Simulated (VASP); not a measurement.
A run of VASP 6.6.1:

The input INCAR:

```
SYSTEM = C
PREC = Accurate
ENCUT = 520
EDIFF = 1E-7
ISMEAR = 0
SIGMA = 0.15
LREAL = .FALSE.
LASPH = .TRUE.
NELM = 100
ALGO = Normal
ISIF = 2
LWAVE = .FALSE.
LCHARG = .FALSE.
GGA = PS
IVDW = 12
NBANDS = 16
```

KPOINTS

```
Automatic mesh
0
G
  18 18 6
  0 0 0
```

Contents of POSCAR:

```
C
1.0
    2.4580081303     -0.3687012195      0.0000000000
   -1.5483086877      2.3130480933      0.0000000000
    0.0000000000      0.0000000000      6.6952077322
C
4
Direct
    0.0000000000      0.0000000000      0.0025000000
    0.0000000000      0.0000000000      0.5025000000
    0.3333333333      0.6666666667      0.0025000000
    0.6666666667      0.3333333333      0.5025000000
```

Potentials or basis: VASP PAW PBE potentials, release 64 (C).

Run with:

```bash
$ cat potpaw_PBE.64/C/POTCAR > POTCAR
$ mpirun -np 1 vasp_std > vasp.out
```

Hardware: 1 thread of Intel(R) Xeon(R) 6975P-C (Granite Rapids), with other jobs on the host.

How long does it take, and how much memory?

It took 2.6 min on 1 thread of Intel(R) Xeon(R) 6975P-C (Granite Rapids) (shared host), peak memory 0.37 GiB. Counts: scf iterations 14, k points 656.
